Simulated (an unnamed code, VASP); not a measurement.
# One calculation of TiO2, two programs

The input POSCAR:

```
TiO2
1.0
    4.8126997814      0.0000000000      0.0000000000
    0.0000000000      4.8718844600      0.0000000000
   -0.8628854487      0.0000000000      4.9665942755
Ti O
4 8
Direct
    0.2774352600      0.0528083600      0.2131482700
    0.7225647400      0.5528083600      0.2868517300
    0.7225647400      0.9471916400      0.7868517300
    0.2774352600      0.4471916400      0.7131482700
    0.0638382200      0.1769655200      0.8515567400
    0.9361617800      0.6769655200      0.6484432600
    0.9361617800      0.8230344800      0.1484432600
    0.0638382200      0.3230344800      0.3515567400
    0.4453609900      0.7576317400      0.4667718600
    0.5546390100      0.2576317400      0.0332281400
    0.5546390100      0.2423682600      0.5332281400
    0.4453609900      0.7423682600      0.9667718600
```

INCAR.step1

```
SYSTEM = TiO2
ALGO = Normal
EDIFF = 1E-5
ENCUT = 660
GGA = PE
GGA_COMPAT = .FALSE.
ISMEAR = 0
KPAR = 4
LASPH = .TRUE.
LCHARG = .FALSE.
LREAL = .FALSE.
LWAVE = .TRUE.
NBANDS = 60
NELM = 120
PREC = Accurate
SIGMA = 0.01
```

The input INCAR.step2:

```
SYSTEM = TiO2
ALGO = Normal
EDIFF = 1E-6
ENCUT = 660
GGA_COMPAT = .FALSE.
ISIF = 2
ISMEAR = 0
ISTART = 1
KPAR = 4
LASPH = .TRUE.
LCHARG = .FALSE.
LMIXTAU = .TRUE.
LREAL = .FALSE.
LWAVE = .FALSE.
METAGGA = R2SCAN
NBANDS = 60
NELM = 120
PREC = Accurate
SIGMA = 0.01
```

Contents of KPOINTS:

```
k-points
0
G
  6 6 6
  0 0 0
```

File input:

```
crystal:
  lattice:
    - [4.8126997814, 0.0, 0.0]
    - [0.0, 4.87188446, 0.0]
    - [-0.8628854487, 0.0, 4.9665942755]
  atoms:
    - { symbol: Ti, position: [0.27743526, 0.05280836, 0.21314827] }
    - { symbol: Ti, position: [0.72256474, 0.55280836, 0.28685173] }
    - { symbol: Ti, position: [0.72256474, 0.94719164, 0.78685173] }
    - { symbol: Ti, position: [0.27743526, 0.44719164, 0.71314827] }
    - { symbol: O, position: [0.06383822, 0.17696552, 0.85155674] }
    - { symbol: O, position: [0.93616178, 0.67696552, 0.64844326] }
    - { symbol: O, position: [0.93616178, 0.82303448, 0.14844326] }
    - { symbol: O, position: [0.06383822, 0.32303448, 0.35155674] }
    - { symbol: O, position: [0.44536099, 0.75763174, 0.46677186] }
    - { symbol: O, position: [0.55463901, 0.25763174, 0.03322814] }
    - { symbol: O, position: [0.55463901, 0.24236826, 0.53322814] }
    - { symbol: O, position: [0.44536099, 0.74236826, 0.96677186] }
kpoints:
  mp_grid: { grid: [6, 6, 6] }
  band_path:
    path:
      - [0.0, 0.0, 0.0]
      - [0.0, 0.5, 0.0]
      - [0.0, 0.5, 0.5]
      - [0.0, 0.0, 0.5]
      - [-0.5, 0.0, 0.5]
      - [-0.5, 0.5, 0.5]
      - [-0.5, 0.5, 0.0]
      - [-0.5, 0.0, 0.0]
      - [-0.020833, 0.0, 0.041667]
    npoints: 1
hamiltonian:
  xc: r2scan
scf:
  occupations: { method: fixed }
  n_extra_bands: 7
output:
  forces: true
  stress: true
  eigenvalues: true
```

Alike in both runs: functional r2SCAN; k mesh 6 × 6 × 6; no spin polarisation.

```csv
,VASP,unnamed code
version,VASP 6.6.1,unnamed code
potentials or method,"VASP PAW PBE potentials, release 64 (Ti_sv, O)",unnamed-code PAW
plane-wave cutoff (eV),660,500
occupations,"gaussian, width 0.01 eV",fixed
valence electrons in the cell,96,96
task,single point,band structure
```

```csv
,VASP,unnamed code,unnamed code less VASP
gap on the k mesh at the Fermi level (eV),2.68,2.66,-0.018
least direct gap on the mesh (eV),2.74,2.72,-0.018
pressure (GPa),-0.3,-1.5,-1.19
"traceless stress, the component that is largest in VASP (GPa)",-0.11,-0.21,-0.098
rms of the force components (eV/Å),0.018,0.051,+0.0331
```

VASP's potentials were made for PBE, not for r2SCAN. Atom by atom the forces differ by 0.040 eV/Å (rms over components).

Cost of the runs:

- unnamed code: 14 s of wall time on 1 NVIDIA H100 GPU, with 2 threads of an AMD EPYC 7R13 (Zen 3).

Each time is that of a single run on a shared host, so it is rough. A run may also have computed things that aren't shown. The unnamed code was a development build.
